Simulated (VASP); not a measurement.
The system is TePb.

```
Pb Te
1.0
     0.00000    3.23100    3.23100
     3.23100    0.00000    3.23100
     3.23100    3.23100    0.00000
Pb Te
1 1
Direct
  0.00000 0.00000 0.00000
  0.50000 0.50000 0.50000
```

Base run:

```yaml
Program: VASP 6.6.1
Functional: PBE0
Potentials_or_basis: VASP PAW PBE potentials, release 64 (Pb_d, Te)
Cutoff: 520 eV
k_mesh: 6 × 6 × 6
Occupations: fermi-dirac, width 0.05 eV
Spin: no spin polarisation
```

Its results: band gap on the k mesh 1.65 eV; pressure 1.0 GPa.

**Question.** The run is repeated on the same cell with these changes: k mesh from 6 × 6 × 6 to 4 × 4 × 4. What comes out?

**Answer.** Band gap on the k mesh 1.72 eV; pressure 0.9 GPa.

Caveats: some runs use coarse meshes; the PAW data sets were made with another functional, which shifts forces and pressure a little; spin-orbit coupling is left out, which moves the levels of the heavy elements.

A k mesh can miss the band edges.

Of two timed runs behind this (PBE0 single point; inputs of 2 atoms), the shorter took 16 min of wall time and the longer 50 min, on 1 to 2 MPI ranks of AMD EPYC 7R13 (Zen 3) or Intel Xeon Platinum 8488C (Sapphire Rapids). The hosts were shared, so the times are rough.
